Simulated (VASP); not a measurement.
# CuI in VASP: further runs

Runs on CuI. Level: r2SCAN. Tasks: single point, relaxation of cell and atoms.

Program: VASP 6.6.1. These are calculated values, not measurements. Logs are shortened: lines on timing, memory, paths and dates and some standing lists are left out, and cuts for length are marked.

## (1) The cell of the first run

Symmetry: I-4m2, No. 119, tetragonal system. Conventional cell: a = 4.302 Å, b = 4.302 Å, c = 5.943 Å, α = 90.00°, β = 90.00°, γ = 90.00°. Cu (site symmetry -4m2) has 4 I at 2.61 Å within 3.4 Å. I (site symmetry -4m2) has 4 Cu at 2.61 Å within 3.4 Å.

## (2) Single point, r2SCAN (in-plane strain +0.01, then relaxed in part)

The input, POSCAR:

```
CuI
1.0
    3.0418141384      3.0418141384      0.0000000000
   -3.0418141384      3.0418141384      0.0000000000
    0.0000000000      3.0418141384      2.9714253042
Cu I
1 1
Direct
    0.7500000000      0.2500000000      0.5000000000
    0.0000000000      0.0000000000      0.0000000000
```

The input, INCAR.step1:

```
SYSTEM = CuI
  ALGO = Normal
  EDIFF = 1E-4
  ENCUT = 520
  GGA = PE
  ISMEAR = 0
  LASPH = .True.
  LCHARG = .False.
  LREAL = .False.
  LWAVE = .True.
  NBANDS = 16
  NELM = 80
  PREC = Accurate
  SIGMA = 0.01
```

The input, INCAR.step2:

```
SYSTEM = CuI
  ALGO = Normal
  EDIFF = 1E-6
  ENCUT = 520
  ISIF = 2
  ISMEAR = 0
  ISTART = 1
  LASPH = .True.
  LCHARG = .False.
  LMIXTAU = .True.
  LREAL = .False.
  LWAVE = .False.
  METAGGA = R2SCAN
  NBANDS = 16
  NELM = 80
  PREC = Accurate
  SIGMA = 0.01
```

The input, KPOINTS:

```
k-points
0
Gamma
  6 6 6
  0 0 0
```

Potentials or basis: VASP PAW PBE potentials, release 64 (Cu, I).

The run is started by

```
cat potpaw_PBE.64/Cu/POTCAR potpaw_PBE.64/I/POTCAR > POTCAR
cp INCAR.step1 INCAR
mpirun -np 1 vasp_std > vasp.out
cp INCAR.step2 INCAR
mpirun -np 1 vasp_std > vasp.out
```

OUTCAR:

```text
SYSTEM = CuI
   EDIFF = 1E-6
   ENCUT = 520
   ISIF = 2
   ISMEAR = 0
   ISTART = 1
   LASPH = .True.
   LREAL = .False.
   METAGGA = R2SCAN
   NELM = 80
   PREC = Accurate

 ion  position               nearest neighbor table
   1  0.750  0.250  0.500-   2 2.61   2 2.61   2 2.61   2 2.61
   2  0.000  0.000  0.000-   1 2.61   1 2.61   1 2.61   1 2.61

  LATTYP: Found a body centered tetragonal cell.
 ALAT       =     4.3017748087
 C/A-ratio  =     1.3814880770

  Lattice vectors:

 A1 = (   3.0418141384,   0.0000000000,  -2.9714253042)
 A2 = (  -3.0418141384,   0.0000000000,  -2.9714253042)
 A3 = (   0.0000000000,   3.0418141384,   2.9714253042)

Analysis of symmetry for initial positions (statically):
=====================================================================
 Subroutine PRICEL returns:
 Original cell was already a primitive cell.

 Routine SETGRP: Setting up the symmetry group for a
 body centered tetragonal supercell.

 Subroutine GETGRP returns: Found  8 space group operations
 (whereof  8 operations were pure point group operations)
 out of a pool of 16 trial point group operations.

The static configuration has the point symmetry D_2d.

Analysis of symmetry for dynamics (positions and initial velocities):
=====================================================================
 Subroutine PRICEL returns:
 Original cell was already a primitive cell.

 Routine SETGRP: Setting up the symmetry group for a
 body centered tetragonal supercell.

 Subroutine GETGRP returns: Found  8 space group operations
 (whereof  8 operations were pure point group operations)
 out of a pool of 16 trial point group operations.

The dynamic configuration has the point symmetry D_2d.

 Subroutine INISYM returns: Found  8 space group operations
 (whereof  8 operations are pure point group operations),
 and found     1 'primitive' translations

----------------------------------------------------------------------------------------

                                     Primitive cell

  volume of cell :      54.9870

  direct lattice vectors                    reciprocal lattice vectors
     3.041814138  3.041814138  0.000000000     0.164375592  0.164375592 -0.168269416
    -3.041814138  3.041814138  0.000000000    -0.164375592  0.164375592 -0.168269416
     0.000000000  3.041814138  2.971425304     0.000000000  0.000000000  0.336538832

  length of vectors
     4.301774809  4.301774809  4.252293686     0.286972589  0.286972589  0.336538832

  position of ions in fractional coordinates (direct lattice)
     0.750000000  0.250000000  0.500000000
     0.000000000  0.000000000  0.000000000

  ion indices of the primitive-cell ions
   primitive index   ion index
                 1           1
                 2           2

----------------------------------------------------------------------------------------

 KPOINTS: k-points

Automatic generation of k-mesh.
 Grid dimensions read from file:
 generate k-points for:    6    6    6

 Generating k-lattice:

  Cartesian coordinates                     Fractional coordinates (reciprocal lattice)
     0.027395932  0.027395932 -0.028044903     0.166666667  0.000000000  0.000000000
    -0.027395932  0.027395932 -0.028044903     0.000000000  0.166666667  0.000000000
     0.000000000  0.000000000  0.056089805     0.000000000  0.000000000  0.166666667

  Length of vectors
     0.047828765  0.047828765  0.056089805

  Shift w.r.t. Gamma in fractional coordinates (k-lattice)
     0.000000000  0.000000000  0.000000000

 Subroutine IBZKPT returns following result:
 ===========================================

 Found     30 irreducible k-points:

 Following reciprocal coordinates:
            Coordinates               Weight
  0.000000  0.000000  0.000000      1.000000
  0.166667  0.000000 -0.000000      8.000000
  0.333333  0.000000  0.000000      8.000000
  0.500000  0.000000 -0.000000      4.000000
  0.166667  0.166667 -0.000000      8.000000
  0.333333  0.166667  0.000000     16.000000
[... 16 lines left out ...]
 -0.333333 -0.333333  0.166667      4.000000
 -0.166667 -0.333333  0.166667     16.000000
 [... further k-points ...]
   k-points           NKPTS =     30   k-points in BZ     NKDIM =     30   number of bands    NBANDS=     16
   number of dos      NEDOS =    301   number of ions     NIONS =      2
   total plane-waves  NPLWV =  32768
   dimension x,y,z NGX =    32 NGY =   32 NGZ =   32
   dimension x,y,z NGXF=    64 NGYF=   64 NGZF=   64
   ions per type =               1   1
   NGX,Y,Z   is equivalent  to a cutoff of  12.37, 12.37, 12.51 a.u.
   NGXF,Y,Z  is equivalent  to a cutoff of  24.73, 24.73, 25.02 a.u.
 SYSTEM =  CuI
   PREC   = accura    normal or accurate (medium, high low for compatibility)
   ISTART =      1    job   : 0-new  1-cont  2-samecut
   ICHARG =      0    charge: 1-file 2-atom 10-const
   ISPIN  =      1    spin polarized calculation?
   LNONCOLLINEAR =      F non collinear calculations
   LSORBIT =      F    spin-orbit coupling
   LASPH  =      T    aspherical Exc in radial PAW
   ENCUT  =  520.0 eV  38.22 Ry    6.18 a.u.   8.00  8.00  7.91*2*pi/ulx,y,z
   NELM   =     80;   NELMIN=  2; NELMDL=  0     # of ELM steps
   EDIFF  = 0.1E-05   stopping-criterion for ELM
   LREAL  =      F    real-space projection
   EDIFFG = 0.1E-04   stopping-criterion for IOM
   NSW    =      0    number of steps for IOM
   IBRION =     -1    ionic relax: 0-MD 1-quasi-New 2-CG
   NFREE  =      0    steps in history (QN), initial steepest desc. (CG)
   ISIF   =      2    stress and relaxation
   ISYM   =      2    0-nonsym 1-usesym 2-fastsym
   POTIM  = 0.5000    time-step for ionic-motion
   TEBEG  =    0.0;   TEEND  =   0.0 temperature during run
   PSTRESS=    0.0 pullay stress
   NELECT =      18.0000    total number of electrons
   NUPDOWN=      -1.0000    fix difference up-down
   EMIN   =  10.00;   EMAX   =-10.00  energy-range for DOS
   EFERMI =   0.00;   METHOD = LEGACY
   ISMEAR =     0;   SIGMA  =   0.01  broadening in eV -4-tet -1-fermi 0-gaus
   EFERMI_NEDOS =   21; number of points for ismear=-14 and -15
   IALGO  =     38    algorithm
   IMIX   =      4    mixing-type and parameters
     AMIX     =   0.40;   BMIX     =  1.00
     AMIX_MAG =   1.60;   BMIX_MAG =  1.00
  volume/ion in A,a.u.               =      27.49       185.54
  Fermi-wavevector in a.u.,A,eV,Ry     =   1.128268  2.132117 17.320063  1.272989
  Thomas-Fermi vector in A             =   2.264957
   LORBIT       =      0    0 simple, 1 ext, 2 COOP (PROOUT), +10 PAW based schemes
   METAGGA = R2SCAN    functional components
   LHFCALC =     F    Hartree Fock is set to
   AEXX    =    0.0000 exact exchange contribution
   IVDW    =     0    specifies the selected vdW correction
   LEPSILON=     F    determine dielectric tensor
   LRPA    =     F    only Hartree local field effects (RPA)
 non-spin polarized calculation
 Gauss-broadening in eV      SIGMA  =   0.01
  energy-cutoff  :      520.00
  volume of cell :       54.99
 maximum number of plane-waves:      1500
   NGX = 15   NGY = 15   NGZ = 15

 number of electron      18.0000013 magnetization

 Free energy of the ion-electron system (eV)
  ---------------------------------------------------
  ext. energy  EPLUGINS =         0.00000000
  ---------------------------------------------------
  free energy    TOTEN  =       -35.79238912 eV

  energy without entropy =      -35.79238912  energy(sigma->0) =      -35.79238912

 E-fermi :   4.5333     XC(G=0):  -9.5147

 val. band max:        4.4269041237   @ k =   0.0000   0.0000   0.0000
 cond. band min:       6.0550077895   @ k =   0.0000   0.0000   0.0000
 fundamental gap:      1.6281036658
 Fermi energy:         4.5333098963

 k-point     1 :       0.0000    0.0000    0.0000
  band No.  band energies     occupation
      1     -10.1917      2.00000
      2       0.5357      2.00000
      3       0.5358      2.00000
      4       0.5637      2.00000
      5       2.5051      2.00000
      6       2.5238      2.00000
[... 8 lines left out ...]
     15      14.2499      0.00000
     16      14.5778      0.00000

 k-point     2 :       0.1667    0.0000   -0.0000
  band No.  band energies     occupation
      1     -10.0562      2.00000
      2       0.0332      2.00000
      3       0.5369      2.00000
      4       0.5706      2.00000
      5       2.4979      2.00000
      6       2.5126      2.00000
[... 8 lines left out ...]
     15      13.6116      0.00000
     16      14.0708      0.00000

 k-point     3 :       0.3333    0.0000    0.0000
  band No.  band energies     occupation
      1      -9.7576      2.00000
      2      -0.9778      2.00000
      3       0.5315      2.00000
      4       0.5964      2.00000
      5       2.5144      2.00000
      6       2.5178      2.00000
[... 8 lines left out ...]
     15      14.0937      0.00000
     16      14.1036      0.00000

 k-point     4 :       0.5000    0.0000   -0.0000
  band No.  band energies     occupation
      1      -9.5913      2.00000
      2      -1.4722      2.00000
      3       0.5246      2.00000
      4       0.6058      2.00000
      5       2.5400      2.00000
      6       2.5453      2.00000
[... 8 lines left out ...]
     15      15.7333      0.00000
     16      15.9206      0.00000

 k-point     5 :       0.1667    0.1667   -0.0000
  band No.  band energies     occupation
      1      -9.8622      2.00000
      2      -0.4689      2.00000
      3       0.3420      2.00000
      4       0.6034      2.00000
      5       2.4707      2.00000
      6       2.5347      2.00000
[... 8 lines left out ...]
     15      14.4205      0.00000
     16      15.5450      0.00000

 k-point     6 :       0.3333    0.1667    0.0000
  band No.  band energies     occupation
      1      -9.5992      2.00000
      2      -1.1100      2.00000
      3       0.1333      2.00000
      4       0.5979      2.00000
      5       2.4889      2.00000
      6       2.5208      2.00000
[... 8 lines left out ...]
     15      14.7947      0.00000
     16      16.1290      0.00000

 k-point     7 :       0.5000    0.1667   -0.0000
  band No.  band energies     occupation
      1      -9.5466      2.00000
      2      -1.2648      2.00000
      3       0.2044      2.00000
      4       0.5539      2.00000
      5       2.4716      2.00000
      6       2.5487      2.00000
[... 8 lines left out ...]
     15      15.6379      0.00000
     16      15.8578      0.00000

 k-point     8 :      -0.3333    0.1667   -0.0000
  band No.  band energies     occupation
      1      -9.7683      2.00000
      2      -0.7154      2.00000
      3       0.4218      2.00000
      4       0.5221      2.00000
      5       2.4380      2.00000
      6       2.5563      2.00000
[... 8 lines left out ...]
     15      14.9942      0.00000
     16      15.4498      0.00000

 k-point     9 :      -0.1667    0.1667    0.0000
  band No.  band energies     occupation
      1     -10.0135      2.00000
      2      -0.0208      2.00000
      3       0.5066      2.00000
      4       0.5378      2.00000
      5       2.4538      2.00000
      6       2.5415      2.00000
[... 8 lines left out ...]
     15      14.7443      0.00000
     16      14.9898      0.00000
[... 172 lines left out ...]
 k-point    19 :       0.3333    0.3333    0.1667
  band No.  band energies     occupation
      1      -9.5575      2.00000
      2      -1.0019      2.00000
      3       0.0343      2.00000
      4       0.5138      2.00000
      5       2.4440      2.00000
      6       2.5359      2.00000
[... 8 lines left out ...]
     15      16.1038      0.00000
     16      17.1044      0.00000

 k-point    20 :       0.5000    0.3333    0.1667
  band No.  band energies     occupation
      1      -9.4449      2.00000
      2      -1.0445      2.00000
      3      -0.2868      2.00000
      4       0.4679      2.00000
      5       2.4082      2.00000
      6       2.5040      2.00000
[... 8 lines left out ...]
     15      16.0775      0.00000
     16      16.5946      0.00000

 k-point    21 :       0.5000    0.5000    0.1667
  band No.  band energies     occupation
      1      -9.3945      2.00000
      2      -1.1544      2.00000
      3      -0.1214      2.00000
      4       0.3617      2.00000
      5       2.4365      2.00000
      6       2.4572      2.00000
[... 8 lines left out ...]
     15      16.2897      0.00000
     16      17.0597      0.00000

 k-point    22 :      -0.1667    0.5000    0.1667
  band No.  band energies     occupation
      1      -9.5550      2.00000
      2      -0.9862      2.00000
      3       0.0637      2.00000
      4       0.4700      2.00000
      5       2.4464      2.00000
      6       2.5189      2.00000
[... 8 lines left out ...]
     15      15.8372      0.00000
     16      17.0021      0.00000

 k-point    23 :      -0.3333   -0.3333    0.1667
  band No.  band energies     occupation
      1      -9.3870      2.00000
      2      -1.1689      2.00000
      3      -0.0960      2.00000
      4       0.3485      2.00000
      5       2.4576      2.00000
      6       2.4600      2.00000
[... 8 lines left out ...]
     15      16.6522      0.00000
     16      17.2100      0.00000

 k-point    24 :      -0.1667   -0.3333    0.1667
  band No.  band energies     occupation
      1      -9.4334      2.00000
      2      -1.0384      2.00000
      3      -0.2723      2.00000
      4       0.4288      2.00000
      5       2.4092      2.00000
      6       2.5165      2.00000
[... 8 lines left out ...]
     15      16.2238      0.00000
     16      16.9134      0.00000

 [... further k-points ...]

------------------------ aborting loop because EDIFF is reached ----------------------------------------

  FORCE on cell =-STRESS in cart. coord.  units (eV):
  Direction    XX          YY          ZZ          XY          YZ          ZX
  --------------------------------------------------------------------------------------
  -------------------------------------------------------------------------------------
  Total       -0.1523032     -0.1523032     -0.0145144      0.0000000      0.0000000      0.0000000
  in kB       -4.4377157     -4.4377157     -0.4229117      0.0000000      0.0000000      0.0000000
  external PRESSURE =      -3.0994477 kB  Pullay stress =       0.0000000 kB

 VOLUME and BASIS-vectors are now :
 -----------------------------------------------------------------------------
  energy-cutoff  :      520.00
  volume of cell :       54.99
      direct lattice vectors                 reciprocal lattice vectors
     3.041814138  3.041814138  0.000000000     0.164375592  0.164375592 -0.168269416
    -3.041814138  3.041814138  0.000000000    -0.164375592  0.164375592 -0.168269416
     0.000000000  3.041814138  2.971425304     0.000000000  0.000000000  0.336538832

 POSITION                                       TOTAL-FORCE (eV/Angst)
 -----------------------------------------------------------------------------------
      1.52091      4.56272      1.48571        -0.000000     -0.000000      0.000000
      0.00000      0.00000      0.00000         0.000000      0.000000      0.000000
 -----------------------------------------------------------------------------------
    total drift:                                0.000014     -0.000000     -0.000000

  FREE ENERGIE OF THE ION-ELECTRON SYSTEM (eV)
  ---------------------------------------------------
  free  energy   TOTEN  =       -35.7923891166 eV

  energy  without entropy=      -35.7923891166  energy(sigma->0) =      -35.79238912
```

Wall time 1.7 min (1 thread of Oxide Virtual Turin-like, shared host); peak memory 0.17 GiB.

What came out:

* Free energy: -35.7924 eV
* Pressure: -0.3 GPa
* Band gap on the k mesh: 1.63 eV

Caveat: the cell differs from its parent crystal (in-plane strain +0.01, then relaxed in part); the PAW data sets were made with another functional, which shifts forces and pressure a little; spin-orbit coupling is left out, which moves the levels of the heavy elements.

## (3) Single point, r2SCAN (film at in-plane strain +0.01)

POSCAR is that of step 2.

The input, INCAR.step1:

```
ALGO     = Normal         # electronic algorithm
EDIFF    = 1E-4           # SCF threshold, eV
ENCUT    = 520            # plane-wave cutoff, eV
GGA      = PE             # functional
ISMEAR   = 0              # smearing method
LASPH    = True           # aspherical terms in the spheres
LCHARG   = False          # write CHGCAR
LREAL    = False          # projectors in reciprocal space
LWAVE    = True           # write WAVECAR
NBANDS   = 16             # bands
NELM     = 80             # most SCF steps
PREC     = Accurate       # precision mode
SIGMA    = 0.01           # smearing width, eV
```

The input, INCAR.step2:

```
ALGO     = Normal         # electronic algorithm
EDIFF    = 1E-6           # SCF threshold, eV
ENCUT    = 520            # plane-wave cutoff, eV
ISIF     = 2              # what is computed and relaxed
ISMEAR   = 0              # smearing method
ISTART   = 1            
LASPH    = True           # aspherical terms in the spheres
LCHARG   = True           # write CHGCAR
LELF     = True           # ELF
LMIXTAU  = True         
LREAL    = False          # projectors in reciprocal space
LVHAR    = True         
LWAVE    = False          # write WAVECAR
METAGGA  = R2SCAN         # meta-GGA
NBANDS   = 16             # bands
NELM     = 80             # most SCF steps
PREC     = Accurate       # precision mode
SIGMA    = 0.01           # smearing width, eV
```

The input, KPOINTS:

```
k-points
0
Gamma
  6 6 6
```

Potentials or basis: VASP PAW PBE potentials, release 64 (Cu, I).

The run is started by

```
cat potpaw_PBE.64/Cu/POTCAR potpaw_PBE.64/I/POTCAR > POTCAR
cp INCAR.step1 INCAR
mpirun -np 1 vasp_std > vasp.out
cp INCAR.step2 INCAR
mpirun -np 1 vasp_std > vasp.out
```

Wall time 1.8 min (1 thread of Oxide Virtual Turin-like, shared host); peak memory 0.17 GiB.

It converged, with:

- Free energy: -35.7924 eV
- Pressure: -0.3 GPa
- Band gap on the k mesh: 1.63 eV

Stress tensor (GPa, compression positive):
```
-0.44  0.00  0.00
 0.00 -0.44  0.00
 0.00  0.00 -0.04
```

Levels at points of the mesh, in eV from the valence-band top:
```csv
k point,band 7,band 8,band 9,band 10,band 11,band 12
"(0.00, 0.00, 0.00)",-0.04,-0.04,0.00,1.63,5.20,5.20
"(0.50, 0.00, 0.00)",-1.85,-0.78,-0.74,2.53,5.63,5.81
"(0.50, 0.50, 0.00)",-1.81,-1.59,-1.54,2.93,3.21,9.79
"(0.00, 0.00, 0.50)",-1.82,-1.57,-1.57,2.82,3.03,10.00
```

Caveat: the cell differs from its parent crystal (film at in-plane strain +0.01); the PAW data sets were made with another functional, which shifts forces and pressure a little; spin-orbit coupling is left out, which moves the levels of the heavy elements.

(Part 1 of 2 ends here.)
